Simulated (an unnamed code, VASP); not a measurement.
## Zr2N in VASP and in the unnamed code

```
Zr N
1.0
     5.37004    0.00000    0.00000
     0.00000    5.37004    0.00000
     0.00000    0.00000    3.27263
Zr N
4 2
Direct
  0.29625 0.29625 0.00000
  0.70375 0.70375 0.00000
  0.79625 0.20375 0.50000
  0.20375 0.79625 0.50000
  0.00000 0.00000 0.00000
  0.50000 0.50000 0.50000
```

Alike in both runs: functional PBEsol; k mesh 8 × 8 × 10; occupations gaussian, width 0.1 eV; no spin polarisation.

The unnamed code relaxed the structure, and its values are those at the end. VASP's run is a single point on that final structure, the one shown.

```csv
,VASP,unnamed code
version,VASP 6.6.1,unnamed code
potentials or method,"VASP PAW PBE potentials, release 64 (Zr_sv, N), cutoff 520 eV","scalar-relativistic, plane waves, PAW"
valence electrons in the cell,58,58
```

VASP gave:

* gap on the k mesh at the Fermi level (eV): none
* pressure (GPa): 0.2

Task: Estimate the unnamed code's values.

Result: gap on the k mesh at the Fermi level (eV): none; pressure (GPa): 0.0.

VASP's potentials were made for PBE, not for PBEsol. A gap of «none» marks a metal or a gap that the smearing closes.

Time and hardware:

|  | VASP | unnamed code |
| --- | --- | --- |
| wall time | not given | 114 s |
| run on | 1 core | 1 thread |
| processor | Intel Xeon 8259CL | Intel Xeon at 2.7 GHz |
| launch command | `mpirun -np 1 vasp_std > vasp.out` | `dft run input.yaml --threads 1 --pin off --max-ram 2560MiB --backend cpu --events-out ev --progress --plain --runs-dir out` |

Each time is that of a single run on a shared host, so it is rough. The unnamed code's time covers its whole relaxation, of 6 steps. The unnamed code was a development build.
